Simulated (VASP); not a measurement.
# Mn (Fm-3m) in VASP: notebook

Mn is run at these levels: PBE; tasks: single point, relaxation of cell and atoms.

All numbers are computed with VASP 6.6.1; they aren't measurements. Logs are shortened: lines on timing, memory, paths and dates and some standing lists are left out, and cuts for length are marked.

### 1 The cell of the first run

The structure is cubic, space group Fm-3m (No. 225). The conventional cell has a = 3.503 Å, b = 3.503 Å, c = 3.503 Å, α = 90.00°, β = 90.00°, γ = 90.00°. Mn (site symmetry m-3m) has 12 Mn at 2.48 Å within 3.3 Å.

### 2 Single point, PBE

INCAR reads:

```
SYSTEM = Mn
PREC = Accurate
ENCUT = 520
EDIFF = 1E-6
ISMEAR = 0
SIGMA = 0.1
LREAL = .False.
LASPH = .True.
NELM = 100
ALGO = Normal
ISIF = 2
LWAVE = .False.
LCHARG = .False.
GGA = PE
NBANDS = 12
```

KPOINTS reads:

```
regular mesh
0
Gamma
  20 20 20
  0 0 0
```

POSCAR reads:

```
Mn
1.0
    0.0000000000      1.7512818446      1.7512818446
    1.7512818446      0.0000000000      1.7512818446
    1.7512818446      1.7512818446      0.0000000000
Mn
1
Direct
    0.0000000000      0.0000000000      0.0000000000
```

Potentials or basis: VASP PAW PBE potentials, release 64 (Mn_pv).

The run is started by

```sh
> cat potpaw_PBE.64/Mn_pv/POTCAR > POTCAR
> mpirun -np 1 vasp_std > vasp.out
```

OUTCAR:

```text
SYSTEM = Mn
   PREC = Accurate
   ENCUT = 520
   EDIFF = 1E-6
   ISMEAR = 0
   LREAL = .False.
   LASPH = .True.
   NELM = 100
   ISIF = 2
   GGA = PE

 ion  position               nearest neighbor table
   1  0.000  0.000  0.000-

  LATTYP: Found a face centered cubic cell.
 ALAT       =     3.5025636892

  Lattice vectors:

 A1 = (   0.0000000000,   1.7512818446,   1.7512818446)
 A2 = (   1.7512818446,   0.0000000000,   1.7512818446)
 A3 = (   1.7512818446,   1.7512818446,   0.0000000000)

Analysis of symmetry for initial positions (statically):
=====================================================================
 Subroutine PRICEL returns:
 Original cell was already a primitive cell.

 Routine SETGRP: Setting up the symmetry group for a
 face centered cubic supercell.

 Subroutine GETGRP returns: Found 48 space group operations
 (whereof 48 operations were pure point group operations)
 out of a pool of 48 trial point group operations.

The static configuration has the point symmetry O_h .

Analysis of symmetry for dynamics (positions and initial velocities):
=====================================================================
 Subroutine PRICEL returns:
 Original cell was already a primitive cell.

 Routine SETGRP: Setting up the symmetry group for a
 face centered cubic supercell.

 Subroutine GETGRP returns: Found 48 space group operations
 (whereof 48 operations were pure point group operations)
 out of a pool of 48 trial point group operations.

The dynamic configuration has the point symmetry O_h .

 Subroutine INISYM returns: Found 48 space group operations
 (whereof 48 operations are pure point group operations),
 and found     1 'primitive' translations

----------------------------------------------------------------------------------------

                                     Primitive cell

  volume of cell :      10.7423

  direct lattice vectors                    reciprocal lattice vectors
     0.000000000  1.751281845  1.751281845    -0.285505158  0.285505158  0.285505158
     1.751281845  0.000000000  1.751281845     0.285505158 -0.285505158  0.285505158
     1.751281845  1.751281845  0.000000000     0.285505158  0.285505158 -0.285505158

  length of vectors
     2.476686536  2.476686536  2.476686536     0.494509440  0.494509440  0.494509440

  position of ions in fractional coordinates (direct lattice)
     0.000000000  0.000000000  0.000000000

  ion indices of the primitive-cell ions
   primitive index   ion index
                 1           1

----------------------------------------------------------------------------------------

 KPOINTS: regular mesh

Automatic generation of k-mesh.
 Grid dimensions read from file:
 generate k-points for:   20   20   20

 Generating k-lattice:

  Cartesian coordinates                     Fractional coordinates (reciprocal lattice)
    -0.014275258  0.014275258  0.014275258     0.050000000  0.000000000  0.000000000
     0.014275258 -0.014275258  0.014275258     0.000000000  0.050000000  0.000000000
     0.014275258  0.014275258 -0.014275258     0.000000000  0.000000000  0.050000000

  Length of vectors
     0.024725472  0.024725472  0.024725472

  Shift w.r.t. Gamma in fractional coordinates (k-lattice)
     0.000000000  0.000000000  0.000000000

 Subroutine IBZKPT returns following result:
 ===========================================

 Found    256 irreducible k-points:

 Following reciprocal coordinates:
            Coordinates               Weight
  0.000000  0.000000  0.000000      1.000000
  0.050000  0.000000  0.000000      8.000000
  0.100000  0.000000  0.000000      8.000000
  0.150000  0.000000  0.000000      8.000000
  0.200000  0.000000  0.000000      8.000000
  0.250000  0.000000  0.000000      8.000000
[... 16 lines left out ...]
 -0.400000  0.050000  0.000000     24.000000
 -0.350000  0.050000  0.000000     24.000000
 [... further k-points ...]
   k-points           NKPTS =    256   k-points in BZ     NKDIM =    256   number of bands    NBANDS=     12
   number of dos      NEDOS =    301   number of ions     NIONS =      1
   total plane-waves  NPLWV =   5832
   dimension x,y,z NGX =    18 NGY =   18 NGZ =   18
   dimension x,y,z NGXF=    36 NGYF=   36 NGZF=   36
   ions per type =               1
   NGX,Y,Z   is equivalent  to a cutoff of  12.08, 12.08, 12.08 a.u.
   NGXF,Y,Z  is equivalent  to a cutoff of  24.16, 24.16, 24.16 a.u.
 SYSTEM =  Mn
   PREC   = accura    normal or accurate (medium, high low for compatibility)
   ISTART =      0    job   : 0-new  1-cont  2-samecut
   ICHARG =      2    charge: 1-file 2-atom 10-const
   ISPIN  =      1    spin polarized calculation?
   LNONCOLLINEAR =      F non collinear calculations
   LSORBIT =      F    spin-orbit coupling
   LASPH  =      T    aspherical Exc in radial PAW
   ENCUT  =  520.0 eV  38.22 Ry    6.18 a.u.   4.60  4.60  4.60*2*pi/ulx,y,z
   NELM   =    100;   NELMIN=  2; NELMDL= -5     # of ELM steps
   EDIFF  = 0.1E-05   stopping-criterion for ELM
   LREAL  =      F    real-space projection
   EDIFFG = 0.1E-04   stopping-criterion for IOM
   NSW    =      0    number of steps for IOM
   IBRION =     -1    ionic relax: 0-MD 1-quasi-New 2-CG
   NFREE  =      0    steps in history (QN), initial steepest desc. (CG)
   ISIF   =      2    stress and relaxation
   ISYM   =      2    0-nonsym 1-usesym 2-fastsym
   POTIM  = 0.5000    time-step for ionic-motion
   TEBEG  =    0.0;   TEEND  =   0.0 temperature during run
   PSTRESS=    0.0 pullay stress
   NELECT =      13.0000    total number of electrons
   NUPDOWN=      -1.0000    fix difference up-down
   EMIN   =  10.00;   EMAX   =-10.00  energy-range for DOS
[... 5 lines left out ...]
     AMIX     =   0.40;   BMIX     =  1.00
     AMIX_MAG =   1.60;   BMIX_MAG =  1.00
  volume/ion in A,a.u.               =      10.74        72.49
  Fermi-wavevector in a.u.,A,eV,Ry     =   1.744576  3.296771 41.409951  3.043546
  Thomas-Fermi vector in A             =   2.816429
   LORBIT       =      0    0 simple, 1 ext, 2 COOP (PROOUT), +10 PAW based schemes
   GGA     = PE    functional components
   LHFCALC =     F    Hartree Fock is set to
   AEXX    =    0.0000 exact exchange contribution
   IVDW    =     0    specifies the selected vdW correction
   LEPSILON=     F    determine dielectric tensor
   LRPA    =     F    only Hartree local field effects (RPA)
 non-spin polarized calculation
 Gauss-broadening in eV      SIGMA  =   0.10
  energy-cutoff  :      520.00
  volume of cell :       10.74
 maximum number of plane-waves:       303
   NGX =  9   NGY =  9   NGZ =  9

 number of electron      12.9999999 magnetization

 Free energy of the ion-electron system (eV)
  ---------------------------------------------------
  ext. energy  EPLUGINS =         0.00000000
  ---------------------------------------------------
  free energy    TOTEN  =        -8.91960099 eV

  energy without entropy =       -8.91198449  energy(sigma->0) =       -8.91579274

 E-fermi :  10.5112     XC(G=0): -14.0242

 val. band max:       10.5088489041   @ k =  -0.3000   0.3000   0.0500
 cond. band min:      10.5138962214   @ k =   0.2000   0.1500   0.0500
 fundamental gap:      0.0050473173
 Fermi energy:        10.5111724581

 k-point     1 :       0.0000    0.0000    0.0000
  band No.  band energies     occupation
      1     -37.1518      2.00000
      2     -37.1518      2.00000
      3     -37.1518      2.00000
      4       2.1950      2.00000
      5       9.3560      2.00000
      6       9.3560      2.00000
      7       9.3560      2.00000
      8      11.0437      0.00000
      9      11.0437      0.00000
     10      31.9026      0.00000
     11      37.7179      0.00000
     12      37.7179      0.00000

 k-point     2 :       0.0500    0.0000    0.0000
  band No.  band energies     occupation
      1     -37.1710      2.00000
      2     -37.1543      2.00000
      3     -37.1543      2.00000
      4       2.3013      2.00000
      5       9.3103      2.00000
      6       9.3897      2.00000
      7       9.3897      2.00000
      8      11.0257      0.00000
      9      11.0257      0.00000
     10      31.9076      0.00000
     11      36.6492      0.00000
     12      37.7265      0.00000

 k-point     3 :       0.1000    0.0000    0.0000
  band No.  band energies     occupation
      1     -37.2265      2.00000
      2     -37.1614      2.00000
      3     -37.1614      2.00000
      4       2.6139      2.00000
      5       9.1845      2.00000
      6       9.4798      2.00000
      7       9.4798      2.00000
      8      10.9837      0.00000
      9      10.9837      0.00000
     10      31.7689      0.00000
     11      34.8046      0.00000
     12      37.7472      0.00000
[... 286 lines left out ...]
 k-point    23 :      -0.4000    0.0500    0.0000
  band No.  band energies     occupation
      1     -37.8559      2.00000
      2     -37.2628      2.00000
      3     -37.2427      2.00000
      4       5.9740      2.00000
      5       9.2400      2.00000
      6       9.3495      2.00000
      7      10.0495      2.00000
      8      11.9388      0.00000
      9      12.4268      0.00000
     10      20.7975      0.00000
     11      30.8564      0.00000
     12      35.5946      0.00000

 k-point    24 :      -0.3500    0.0500    0.0000
  band No.  band energies     occupation
      1     -37.7845      2.00000
      2     -37.2552      2.00000
      3     -37.2303      2.00000
      4       5.8010      2.00000
      5       9.3250      2.00000
      6       9.4230      2.00000
      7       9.4407      2.00000
      8      11.6586      0.00000
      9      12.1348      0.00000
     10      22.3780      0.00000
     11      31.1984      0.00000
     12      35.7380      0.00000

 [... further k-points ...]

------------------------ aborting loop because EDIFF is reached ----------------------------------------

  FORCE on cell =-STRESS in cart. coord.  units (eV):
  Direction    XX          YY          ZZ          XY          YZ          ZX
  --------------------------------------------------------------------------------------
  -------------------------------------------------------------------------------------
  Total       -0.0081872     -0.0081872     -0.0081872      0.0000000      0.0000000      0.0000000
  in kB       -1.2210850     -1.2210850     -1.2210850      0.0000000      0.0000000      0.0000000
  external PRESSURE =      -1.2210850 kB  Pullay stress =       0.0000000 kB

 VOLUME and BASIS-vectors are now :
 -----------------------------------------------------------------------------
  energy-cutoff  :      520.00
  volume of cell :       10.74
      direct lattice vectors                 reciprocal lattice vectors
     0.000000000  1.751281845  1.751281845    -0.285505158  0.285505158  0.285505158
     1.751281845  0.000000000  1.751281845     0.285505158 -0.285505158  0.285505158
     1.751281845  1.751281845  0.000000000     0.285505158  0.285505158 -0.285505158

 POSITION                                       TOTAL-FORCE (eV/Angst)
 -----------------------------------------------------------------------------------
      0.00000      0.00000      0.00000         0.000000      0.000000      0.000000
 -----------------------------------------------------------------------------------
    total drift:                               -0.000000      0.000000     -0.000000

  FREE ENERGIE OF THE ION-ELECTRON SYSTEM (eV)
  ---------------------------------------------------
  free  energy   TOTEN  =        -8.9196009925 eV

  energy  without entropy=       -8.9119844855  energy(sigma->0) =       -8.91579274
```

Wall time 14 s (1 thread of Intel Xeon Platinum 8488C (Sapphire Rapids), shared host); peak memory 0.14 GiB.

Results:

```
Free energy : -8.9196 eV
Pressure    : -0.1 GPa
```

Levels at points of the mesh, in eV from the Fermi level:
| k point | band 3 | band 4 | band 5 | band 6 | band 7 | band 8 | band 9 | band 10 | band 11 | band 12 |
| --- | --- | --- | --- | --- | --- | --- | --- | --- | --- | --- |
| (0.00, 0.00, 0.00) | -47.66 | -8.32 | -1.16 | -1.16 | -1.16 | 0.53 | 0.53 | 21.39 | 27.21 | 27.21 |
| (0.50, 0.00, 0.00) | -47.76 | -4.55 | -1.27 | -1.27 | 0.48 | 1.70 | 1.70 | 9.04 | 20.21 | 26.19 |
| (0.50, 0.50, 0.00) | -47.93 | -4.74 | -3.93 | 1.66 | 2.01 | 2.01 | 3.52 | 12.27 | 15.90 | 15.90 |

Caveat: the run has no spin polarisation.

### 3 Single point, PBE, collinear spin, ferromagnetic start

INCAR reads:

```
SYSTEM = Mn
PREC = Accurate
ENCUT = 500
EDIFF = 1E-6
ISMEAR = 0
SIGMA = 0.1
LREAL = .FALSE.
LASPH = .TRUE.
NELM = 200
ALGO = Normal
ISIF = 2
LWAVE = .FALSE.
LCHARG = .FALSE.
ISPIN = 2
MAGMOM = 1.93
LORBIT = 11
LMAXMIX = 4
GGA = PE
NBANDS = 16
GGA_COMPAT = .FALSE.
```

KPOINTS reads:

```
Automatic mesh
0
G
  8 8 8
  0 0 0
```

POSCAR reads:

```
Mn
1.0
    0.0000000000      1.7503523121      1.7503523121
    1.7503523121      0.0000000000      1.7503523121
    1.7503523121      1.7503523121      0.0000000000
Mn
1
Direct
    0.0000000000      0.0000000000      0.0000000000
```

Potentials or basis: VASP PAW PBE potentials, release 64 (Mn_pv).

The run is started by

```sh
> cat potpaw_PBE.64/Mn_pv/POTCAR > POTCAR
> mpirun -np 1 vasp_std > vasp.out
```

It took 8.7 s on 1 thread of Intel Xeon 6975P-C (Granite Rapids), shared host; peak memory 0.12 GiB.

It converged, with:

```
Free energy                                           : -8.9181 eV
Pressure                                              : -0.1 GPa
Net moment                                            : 0.01 μB per cell
Valence electrons inside the program's atomic spheres : Mn 11.99
```

Levels at points of the mesh, in eV from the Fermi level:
Spin up:
```
           k point  band 4  band 5  band 6  band 7  band 8  band 9  band 10  band 11
(0.00, 0.00, 0.00)   -8.38   -1.21   -1.21   -1.21    0.48    0.48    21.33    27.17
(0.50, 0.00, 0.00)   -4.61   -1.33   -1.33    0.43    1.66    1.66     9.00    20.16
(0.50, 0.50, 0.00)   -4.80   -3.99    1.62    1.97    1.97    3.47    12.24    15.86
```
Spin down:
```tsv
k point	band 4	band 5	band 6	band 7	band 8	band 9	band 10	band 11
(0.00, 0.00, 0.00)	-8.38	-1.20	-1.20	-1.20	0.50	0.50	21.33	27.17
(0.50, 0.00, 0.00)	-4.61	-1.32	-1.32	0.43	1.67	1.67	9.00	20.16
(0.50, 0.50, 0.00)	-4.79	-3.98	1.63	1.97	1.97	3.47	12.24	15.86
```

Caveat: the k points lie up to 0.39 Å⁻¹ apart; the starting moments collapsed, and a magnetic state may lie lower.

[end of part 1 of 2]
